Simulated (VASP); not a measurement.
Write the native input for VASP 6.6.1 that does the following.

```yaml
Task: single point
Functional: HSE06
Potentials_or_basis: VASP PAW PBE potentials, release 64 (K_sv, I)
Cutoff: 520 eV
k_mesh: 6 × 6 × 2
Occupations: gaussian, width 0.01 eV
Spin: no spin polarisation
Dipole_correction: no
Grid_for_exact_exchange_PRECFOCK: Normal
Further_INCAR_settings: ALGO = Normal; EDIFF = 1e-06; NBANDS = 24
Share_of_exact_exchange: 0.25
Screening_parameter: 0.2079 1/Å
```

KI:

```
K I
1.0
     2.31559   -4.01030    0.00000
     2.31559    4.01030    0.00000
     0.00000    0.00000    8.12004
K I
2 2
Direct
  0.50000 0.50000 0.50000
  0.50000 0.50000 0.00000
  0.83340 0.16660 0.25000
  0.16660 0.83340 0.75000
```

This cell differs from its parent crystal: strain -5.5%.

These files were run (other wordings do the same):

POSCAR

```
KI
1.0
    2.3155894493     -4.0103014314      0.0000000000
    2.3155894493      4.0103014314      0.0000000000
    0.0000000000      0.0000000000      8.1200411858
K I
2 2
Direct
    0.5000000000      0.5000000000      0.5000000000
    0.5000000000      0.5000000000      0.0000000000
    0.8333973524      0.1666026476      0.2500000000
    0.1666026476      0.8333973524      0.7500000000
```

INCAR.step1

```
PREC     = Accurate       # precision mode
ENCUT    = 520            # plane-wave cutoff, eV
EDIFF    = 1E-5           # SCF threshold, eV
ISMEAR   = 0              # smearing method
SIGMA    = 0.01           # smearing width, eV
LREAL    = F              # projectors in reciprocal space
LASPH    = T              # aspherical terms in the spheres
NELM     = 80             # most SCF steps
ALGO     = Normal         # electronic algorithm
ISIF     = 2              # what is computed and relaxed
LWAVE    = T              # write WAVECAR
LCHARG   = F              # write CHGCAR
NBANDS   = 24             # bands
GGA      = PE             # functional
KPAR     = 4
```

INCAR.step2

```
PREC     = Accurate       # precision mode
ENCUT    = 520            # plane-wave cutoff, eV
EDIFF    = 1E-6           # SCF threshold, eV
ISMEAR   = 0              # smearing method
SIGMA    = 0.01           # smearing width, eV
LREAL    = F              # projectors in reciprocal space
LASPH    = T              # aspherical terms in the spheres
NELM     = 80             # most SCF steps
ALGO     = Normal         # electronic algorithm
ISIF     = 2              # what is computed and relaxed
LWAVE    = F              # write WAVECAR
LCHARG   = F              # write CHGCAR
GGA      = PE             # functional
LHFCALC  = T              # exact exchange
HFSCREEN = 0.2079         # screening, 1/A
PRECFOCK = Normal       
NBANDS   = 24             # bands
ISTART   = 1            
KPAR     = 4
```

KPOINTS

```
Automatic mesh
0
Gamma
  6 6 2
```

Potentials or basis: VASP PAW PBE potentials, release 64 (K_sv, I).

Launch:

```console
$ cat potpaw_PBE.64/K_sv/POTCAR potpaw_PBE.64/I/POTCAR > POTCAR
$ cp INCAR.step1 INCAR
$ mpirun -np 4 vasp_std > vasp.out
$ cp INCAR.step2 INCAR
$ mpirun -np 4 vasp_std > vasp.out
```

It gave:

```yaml
Pressure: 3.4 GPa
Band_gap_on_the_k_mesh: 5.29 eV
```

Caveat: the cell differs from its parent crystal (strain -5.5%); the cell stands under pressure; the PAW data sets were made with another functional, which shifts forces and pressure a little; spin-orbit coupling is left out, which moves the levels of the heavy elements.

Run time: 44 min on 4 MPI ranks on Intel(R) Xeon(R) Platinum 8488C (Sapphire Rapids), on a shared host, peak memory 0.49 GiB a rank.
